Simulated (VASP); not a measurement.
Ni:

```
CELL_PARAMETERS angstrom
0.00000 2.45346 2.45346
2.45346 0.00000 2.45346
2.45346 2.45346 0.00000
ATOMIC_POSITIONS crystal
Ni 0.12500 0.12500 0.12500
Ni 0.87500 0.87500 0.87500
```

* Program: VASP 6.6.1
* Task: relaxation of cell and atoms
* Functional: PBEsol
* Potentials or basis: VASP PAW PBE potentials, release 64 (Ni)
* Cutoff: 600 eV
* k mesh: 11 × 11 × 11
* Occupations: fermi-dirac, width 0.1 eV
* Spin: no spin polarisation

At the start: pressure 6.8 GPa; volume 14.77 Å³/atom.

Task: Where does the relaxation end?

Result: Over 3 steps the energy falls by 17.5 meV/atom and the volume is 15.64 Å³/atom (+5.9 %); space group Fd-3m (No. 227, to 0.05 Å).

Step by step:
```tsv
step	energy change (eV)	largest force (eV/Å)	pressure (GPa)	volume (Å³)
1	0.0000	0.0000	6.84	29.54
2	-0.0244	0.0000	-3.25	32.31
3	-0.0351	0.0000	-0.03	31.27
```

Final structure:
```cif
data_structure
_symmetry_space_group_name_H-M 'P 1'
_symmetry_Int_Tables_number 1
_cell_length_a 3.5364
_cell_length_b 3.5364
_cell_length_c 3.5364
_cell_angle_alpha 60.000
_cell_angle_beta 60.000
_cell_angle_gamma 60.000
_cell_volume 31.27
loop_
_atom_site_label
_atom_site_type_symbol
_atom_site_fract_x
_atom_site_fract_y
_atom_site_fract_z
_atom_site_occupancy
Ni1 Ni 0.12500 0.12500 0.12500 1
Ni2 Ni 0.87500 0.87500 0.87500 1
```

Caveat: the PAW data sets were made with another functional, which shifts forces and pressure a little; the run has no spin polarisation.

Run time: the PBEsol cell relaxation behind this (2 atoms in its input) took 81 s on one MPI rank of Intel Xeon 8259CL. The command was `mpirun -np 1 vasp_std > vasp.out`. The host was shared with other jobs, which can slow a run.
